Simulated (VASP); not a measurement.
# AlRu: single point with PBEsol

Crystal: AlRu.

```
Al Ru
1.0
     2.99160    0.00000    0.00000
     0.00000    2.99160    0.00000
     0.00000    0.00000    3.06639
Al Ru
1 1
Direct
  0.00000 0.00000 0.00000
  0.50000 0.50000 0.50000
```

This cell differs from its parent crystal: strain +0.000 along x and y, +0.025 along z.

| Quantity | Value |
| --- | --- |
| Program | VASP 6.6.1 |
| Task | single point |
| Functional | PBEsol |
| Potentials or basis | VASP PAW PBE potentials, release 64 (Al, Ru_pv) |
| Cutoff | 520 eV |
| k mesh | 16 × 16 × 16 |
| Occupations | gaussian, width 0.15 eV |
| Spin | no spin polarisation |

```json
{
  "Pressure": "-8.0 GPa",
  "Band gap on the k mesh": "zero (an odd number of electrons rules out a gap without spin polarisation)"
}
```

Stress tensor (GPa, compression positive):
```
 -6.72   0.00   0.00
  0.00  -6.72   0.00
  0.00   0.00 -10.54
```

Levels at points of the mesh, in eV from the Fermi level:
| k point | band 5 | band 6 | band 7 | band 8 | band 9 | band 10 | band 11 | band 12 | band 13 | band 14 |
| --- | --- | --- | --- | --- | --- | --- | --- | --- | --- | --- |
| (0.00, 0.00, 0.00) | -3.49 | -3.47 | 0.12 | 0.12 | 0.27 | 5.45 | 6.18 | 6.18 | 10.78 | 10.84 |
| (0.50, 0.00, 0.00) | -5.36 | -2.68 | -1.75 | -1.48 | 0.38 | 2.31 | 7.42 | 10.43 | 11.07 | 12.20 |
| (0.50, 0.50, 0.00) | -2.95 | -1.28 | -1.28 | -1.28 | -1.28 | 1.55 | 5.31 | 6.10 | 10.02 | 14.02 |
| (0.00, 0.00, 0.50) | -5.62 | -2.77 | -1.46 | -1.46 | 0.48 | 1.90 | 7.47 | 11.06 | 11.06 | 12.48 |
| (0.50, 0.00, 0.50) | -3.05 | -1.50 | -1.33 | -1.10 | -1.02 | 1.39 | 5.00 | 5.96 | 10.58 | 14.36 |
| (0.50, 0.50, 0.50) | -4.50 | -4.50 | 1.45 | 1.63 | 2.44 | 3.93 | 4.07 | 4.07 | 8.21 | 8.21 |

Wall time 92 s on 1 thread of Intel(R) Xeon(R) 6975P-C (Granite Rapids), on a shared host, peak memory 0.27 GiB.

Caveat: the cell differs from its parent crystal (strain +0.000 along x and y, +0.025 along z); the cell stands under tension; the PAW data sets were made with another functional, which shifts forces and pressure a little.
